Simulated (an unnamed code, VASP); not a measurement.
## MnCo: VASP beside the unnamed code

```xyz
2
Lattice="2.8536 0.0000 0.0000 0.0000 2.8536 0.0000 0.0000 0.0000 2.8536" Properties=species:S:1:pos:R:3 pbc="T T T"
Mn    0.0000    0.0000    0.0000
Co    1.4268    1.4268    1.4268
```

Alike in both runs: task single point; functional LDA; k mesh 12 × 12 × 12; occupations fermi-dirac, width 0.05 eV; collinear spin.

```csv
,VASP,unnamed code
version,VASP 6.6.1,unnamed code
potentials or method,"VASP PAW LDA potentials, release 64 (Mn_pv, Co), cutoff 600 eV","plane waves, PAW"
valence electrons in the cell,22,32
```

```csv
,VASP,unnamed code,unnamed code less VASP
pressure (GPa),-17.6,-17.2,+0.44
net moment per atom (μB),1.99,2.00,+0.008
size of the moment on the site where the two differ most (μB),1.23,1.27,+0.037
```

LDA's correlation is that of Perdew and Zunger in VASP and of Perdew and Wang (1992) in the unnamed code. Site moments also hang on the region over which each program counts them. VASP's potentials hold 22 valence electrons a cell and the unnamed code's 32, so a difference there can come from the potentials and not from the codes. The unnamed code's warnings: stress scf threshold loose.

Run times:

- unnamed code: 13 s of wall time on 1 thread of an Arm Neoverse V1.

Each run was timed once on a host shared with other jobs, which can slow it. A time includes anything else that the run computed. The unnamed code was a development build. These times show the scale of the cost.
